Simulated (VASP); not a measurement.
# TeWSe in VASP: single point with PBEsol+D3(BJ)

Aim: the single point of TeWSe with PBEsol+D3(BJ).

Everything below comes from runs of VASP 6.6.1. Logs are shortened: lines on timing, memory, paths and dates and some standing lists are left out, and cuts for length are marked.

### 1 The cell of the first run

The cell holds a slab with vacuum, 3 atoms: a = 3.394 Å, b = 3.394 Å, c = 25.300 Å, α = 90.00°, β = 90.00°, γ = 120.00°.

### 2 Single point, PBEsol+D3(BJ)

File INCAR:

```
SYSTEM = TeWSe
ALGO     = Normal         ! electronic algorithm
DIPOL    = 0.5 0.5 0.629
EDIFF    = 1E-6           ! SCF threshold, eV
ENCUT    = 400            ! plane-wave cutoff, eV
GGA      = PS             ! functional
GGA_COMPAT= .FALSE.      
IDIPOL   = 3            
ISIF     = 2              ! what is computed and relaxed
ISMEAR   = 0              ! smearing method
IVDW     = 12             ! dispersion correction
LASPH    = .TRUE.         ! aspherical terms in the spheres
LCHARG   = .FALSE.        ! write CHGCAR
LDIPOL   = .TRUE.       
LREAL    = .FALSE.        ! projectors in reciprocal space
LWAVE    = .FALSE.        ! write WAVECAR
NBANDS   = 20             ! bands
NELM     = 120            ! most SCF steps
NELMDL   = -8           
PREC     = Accurate       ! precision mode
SIGMA    = 0.04           ! smearing width, eV
```

File KPOINTS:

```
k-points
0
G
  12 12 1
  0 0 0
```

File POSCAR:

```
TeWSe
1.0
    3.3942093597      0.0000000000      0.0000000000
   -1.6971046799      2.9394715313      0.0000000000
    0.0000000000      0.0000000000     25.3000000000
Se W Te
1 1 1
Direct
    0.3333333333      0.6666666667      0.5617636230
    0.6666666667      0.3333333333      0.6254413263
    0.3333333333      0.6666666667      0.6987237349
```

Potentials or basis: VASP PAW PBE potentials, release 64 (Se, W_sv, Te).

Command:

```console
$ cat potpaw_PBE.64/Se/POTCAR potpaw_PBE.64/W_sv/POTCAR potpaw_PBE.64/Te/POTCAR > POTCAR
$ mpirun -np 1 vasp_std > vasp.out
```

OUTCAR:

```text
SYSTEM = TeWSe
   EDIFF = 1E-6
   ENCUT = 400
   GGA = PS
   ISIF = 2
   ISMEAR = 0
   IVDW = 12
   LASPH = .TRUE.
   LREAL = .FALSE.
   NELM = 120
   NELMDL = -8
   PREC = Accurate
 IVDW          = 12

 ion  position               nearest neighbor table
   1  0.333  0.667  0.562-   2 2.54   2 2.54   2 2.54
   2  0.667  0.333  0.625-   1 2.54   1 2.54   1 2.54   3 2.70   3 2.70   3 2.70
   3  0.333  0.667  0.699-   2 2.70   2 2.70   2 2.70

  LATTYP: Found a hexagonal cell.
 ALAT       =     3.3942093597
 C/A-ratio  =     7.4538713788

  Lattice vectors:

 A1 = (   3.3942093597,   0.0000000000,   0.0000000000)
 A2 = (  -1.6971046799,   2.9394715313,   0.0000000000)
 A3 = (   0.0000000000,   0.0000000000,  25.3000000000)

Analysis of symmetry for initial positions (statically):
=====================================================================
 Subroutine PRICEL returns:
 Original cell was already a primitive cell.

 Routine SETGRP: Setting up the symmetry group for a
 hexagonal supercell.

 Subroutine GETGRP returns: Found  6 space group operations
 (whereof  6 operations were pure point group operations)
 out of a pool of 24 trial point group operations.

The static configuration has the point symmetry C_3v.

Analysis of symmetry for dynamics (positions and initial velocities):
=====================================================================
 Subroutine PRICEL returns:
 Original cell was already a primitive cell.

 Routine SETGRP: Setting up the symmetry group for a
 hexagonal supercell.

 Subroutine GETGRP returns: Found  6 space group operations
 (whereof  6 operations were pure point group operations)
 out of a pool of 24 trial point group operations.

The dynamic configuration has the point symmetry C_3v.

 Subroutine INISYM returns: Found  6 space group operations
 (whereof  6 operations are pure point group operations),
 and found     1 'primitive' translations

----------------------------------------------------------------------------------------

                                     Primitive cell

  volume of cell :     252.4227

  direct lattice vectors                    reciprocal lattice vectors
     3.394209360  0.000000000  0.000000000     0.294619422  0.170098603  0.000000000
    -1.697104680  2.939471531  0.000000000     0.000000000  0.340197205  0.000000000
     0.000000000  0.000000000 25.300000000     0.000000000  0.000000000  0.039525692

  length of vectors
     3.394209360  3.394209360 25.300000000     0.340197205  0.340197205  0.039525692

  position of ions in fractional coordinates (direct lattice)
     0.333333333  0.666666667  0.561763623
[... 82 lines left out ...]
   POTIM  = 0.5000    time-step for ionic-motion
   TEBEG  =    0.0;   TEEND  =   0.0 temperature during run
   PSTRESS=    0.0 pullay stress
   NELECT =      26.0000    total number of electrons
   NUPDOWN=      -1.0000    fix difference up-down
   EMIN   =  10.00;   EMAX   =-10.00  energy-range for DOS
   EFERMI =   0.00;   METHOD = LEGACY
   ISMEAR =     0;   SIGMA  =   0.04  broadening in eV -4-tet -1-fermi 0-gaus
   EFERMI_NEDOS =   21; number of points for ismear=-14 and -15
   IALGO  =     38    algorithm
   IMIX   =      4    mixing-type and parameters
     AMIX     =   0.40;   BMIX     =  1.00
     AMIX_MAG =   1.60;   BMIX_MAG =  1.00
  volume/ion in A,a.u.               =      84.14       567.81
  Fermi-wavevector in a.u.,A,eV,Ry     =   0.767402  1.450180  8.012558  0.588906
  Thomas-Fermi vector in A             =   1.867951
   LORBIT       =      0    0 simple, 1 ext, 2 COOP (PROOUT), +10 PAW based schemes
   GGA     = PS    functional components
   LHFCALC =     F    Hartree Fock is set to
   AEXX    =    0.0000 exact exchange contribution
   IVDW    =    12    specifies the selected vdW correction
   LEPSILON=     F    determine dielectric tensor
   LRPA    =     F    only Hartree local field effects (RPA)
 non-spin polarized calculation
 Gauss-broadening in eV      SIGMA  =   0.04
  energy-cutoff  :      400.00
  volume of cell :      252.42
 maximum number of plane-waves:      4691
 NGX is ok and might be reduce to    24
   NGX = 11   NGY = 11   NGZ = 83

 dipolmoment           0.000000      0.000000      0.000006 electrons x Angstroem

 number of electron      26.0000002 magnetization

 dipolmoment           0.000000      0.000000     -0.036155 electrons x Angstroem

 Free energy of the ion-electron system (eV)
  ---------------------------------------------------
  ext. energy  EPLUGINS =         0.00000000
  ---------------------------------------------------
  free energy    TOTEN  =       -22.04680971 eV

  energy without entropy =      -22.04680971  energy(sigma->0) =      -22.04680971

 E-fermi :  -1.4775     XC(G=0):  -3.2865

 val. band max:       -1.8347508022   @ k =   0.3333   0.3333   0.0000
 cond. band min:      -0.4025909484   @ k =   0.3333   0.3333   0.0000
 fundamental gap:      1.4321598539
 Fermi energy:        -1.4775450142

 k-point     1 :       0.0000    0.0000    0.0000
  band No.  band energies     occupation
      1     -75.6637      2.00000
      2     -39.9144      2.00000
      3     -39.8108      2.00000
      4     -39.8108      2.00000
      5     -15.9860      2.00000
      6     -14.4629      2.00000
[... 426 lines left out ...]
     19       4.0306      0.00000
     20       6.3779      0.00000

------------------------ aborting loop because EDIFF is reached ----------------------------------------

 vacuum level on the upper side and lower side of the slab       (xc-potential included)        -0.329         0.311

 Edisp (eV)   -0.95496

 E8    (eV) :    -0.6780

  FORCE on cell =-STRESS in cart. coord.  units (eV):
  Direction    XX          YY          ZZ          XY          YZ          ZX
  --------------------------------------------------------------------------------------
  -------------------------------------------------------------------------------------
  Total      -1.06790    -1.06790     0.22345     0.00000     0.00000    -0.00000
  in kB      -6.77820    -6.77820     1.41828     0.00000     0.00000    -0.00000
  external pressure =       -4.05 kB  Pullay stress =        0.00 kB

 VOLUME and BASIS-vectors are now :
 -----------------------------------------------------------------------------
  energy-cutoff  :      400.00
  volume of cell :      252.42
      direct lattice vectors                 reciprocal lattice vectors
     3.394209360  0.000000000  0.000000000     0.294619422  0.170098603  0.000000000
    -1.697104680  2.939471531  0.000000000     0.000000000  0.340197205  0.000000000
     0.000000000  0.000000000 25.300000000     0.000000000  0.000000000  0.039525692

 POSITION                                       TOTAL-FORCE (eV/Angst)
 -----------------------------------------------------------------------------------
     -0.00000      1.95965     14.21262        -0.000000      0.000000     -0.043494
      1.69710      0.97982     15.82367         0.000000      0.000000     -0.053191
     -0.00000      1.95965     17.67771         0.000000     -0.000000      0.096685
 -----------------------------------------------------------------------------------
    total drift:                               -0.000000      0.000000      0.000654

  FREE ENERGIE OF THE ION-ELECTRON SYSTEM (eV)
  ---------------------------------------------------
  free  energy   TOTEN  =       -23.0017647696 eV

  energy  without entropy=      -23.0017647696  energy(sigma->0) =      -23.00176477

 vacuum level on the upper side and lower side of the slab         2.850         3.505
```

OSZICAR:

```text
N       E                     dE             d eps       ncg     rms          rms(c)
DAV:   1     0.146936449734E+03    0.14694E+03   -0.11700E+04   928   0.812E+02
DAV:   2    -0.102889529773E+02   -0.15723E+03   -0.15317E+03  1040   0.200E+02
DAV:   3    -0.227062945112E+02   -0.12417E+02   -0.12341E+02  1044   0.553E+01
[... 18 lines left out ...]
DAV:  22    -0.220467940412E+02   -0.25810E-04   -0.11140E-06   812   0.586E-03    0.273E-03
DAV:  23    -0.220468027936E+02   -0.87524E-05   -0.20866E-07   776   0.179E-03    0.161E-03
DAV:  24    -0.220468070600E+02   -0.42665E-05   -0.67360E-08   672   0.755E-04    0.106E-03
DAV:  25    -0.220468090531E+02   -0.19931E-05   -0.36063E-08   688   0.499E-04    0.505E-04
DAV:  26    -0.220468097088E+02   -0.65567E-06   -0.15153E-08   572   0.428E-04
   1 F= -.23001765E+02 E0= -.23001765E+02  d E =-.728216E-38
```

Run time: 1.7 min. Hardware: 1 thread of AMD EPYC 7R13 (Zen 3), shared host; peak memory 0.31 GiB.

What came out:

```
Free energy                : -23.0018 eV
Largest force              : 0.097 eV/Å
Band gap on the k mesh     : 1.43 eV
Dispersion energy per atom : -0.318 eV
```

Forces on the atoms (eV/Å):
```
Se   0.000  0.000 -0.043
W    0.000  0.000 -0.053
Te   0.000  0.000  0.097
```

Levels at points of the mesh, in eV from the valence-band top:
```csv
k point,band 10,band 11,band 12,band 13,band 14,band 15,band 16,band 17
"(0.00, 0.00, 0.00)",-2.23,-0.84,-0.84,-0.21,2.98,2.98,3.83,3.83
"(0.50, 0.00, 0.00)",-2.76,-1.93,-0.90,-0.54,2.21,2.38,3.29,4.17
```

Caveat: the PAW data sets were made with another functional, which shifts forces and pressure a little; spin-orbit coupling is left out, which moves the levels of the heavy elements.
